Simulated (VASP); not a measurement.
# TiCo: single point with PBE

System: TiCo.

```xyz
16
Lattice="6.2119 -0.0238 0.0572 -0.0238 6.3309 -0.1234 0.0572 -0.1234 6.2828" Properties=species:S:1:pos:R:3 pbc="T T T"
Ti   -0.2730    2.0299    5.3095
Ti    1.5735    3.3491    1.8085
Ti    1.0527   -0.3886    1.1939
Ti    0.9316    1.3243    3.1003
Ti    2.9344    2.5728    5.1454
Ti    4.1266    5.4046    1.6656
Ti    4.0944    4.8883    5.4945
Ti    4.8428    0.2927    3.6142
Co    2.3055    5.2510    3.3419
Co    5.2000    3.9586    0.4572
Co    5.9154    4.1396    2.6285
Co    3.5274    1.1314    1.6657
Co    2.2861    0.5538    5.3916
Co    5.4025    1.4993    1.3489
Co    1.0632    4.4186    5.8034
Co    4.2936    2.7341    3.2017
```

```yaml
Program: VASP 6.6.1
Task: single point
Functional: PBE
Potentials_or_basis: VASP PAW PBE potentials, release 64 (Ti_sv, Co)
Cutoff: 400 eV
k_mesh: 1 × 1 × 1, shifted
Occupations: fermi-dirac, width 0.2396 eV
Spin: no spin polarisation
Dipole_correction: no
Mended: yes
Further_INCAR_settings: LREAL = Auto; ALGO = Normal; EDIFF = 1e-06; NBANDS = 98; ISYM = -1
```

```json
{
 "Pressure": "0.6 GPa",
 "Largest force": "5.592 eV/Å"
}
```

Forces on the atoms (eV/Å):
```
Ti   0.151  0.126  0.628
Ti   1.960  0.120 -1.287
Ti  -0.343  1.058  0.107
Ti   1.496 -0.170  0.443
Ti  -0.308  0.039  0.097
Ti  -1.517 -0.868  1.316
Ti  -1.333  1.617 -3.254
Ti  -0.437  0.195  1.450
Co  -0.296 -0.032  0.414
Co   1.385 -3.407  0.502
Co   0.807  0.398  2.252
Co  -5.544  0.603 -0.419
Co  -0.433 -0.653  0.226
Co   3.873  1.270 -0.744
Co   1.179 -0.499 -2.131
Co  -0.638  0.203  0.398
```

Stress tensor (GPa, compression positive):
```
-2.73  2.75 -3.03
 2.75  2.07  2.04
-3.03  2.04  2.46
```

Levels at points of the mesh, in eV from the Fermi level:
| k point | band 81 | band 82 | band 83 | band 84 | band 85 | band 86 | band 87 | band 88 |
| --- | --- | --- | --- | --- | --- | --- | --- | --- |
| (0.25, 0.25, 0.25) | -0.27 | -0.25 | -0.17 | -0.07 | 0.05 | 0.15 | 0.21 | 0.33 |

Wall time 2.1 min on 1 thread of AMD EPYC 7R43 64-Core Processor (Zen 3), with other jobs on the host, peak memory 0.22 GiB.

Caveat: atoms lie so close that the PAW spheres overlap strongly, which falsifies energies and pressures; the atoms stand as in a frame of molecular dynamics; the run has no spin polarisation. Spin polarisation is off, so any magnetic state and its effect on volume and gap are missing.
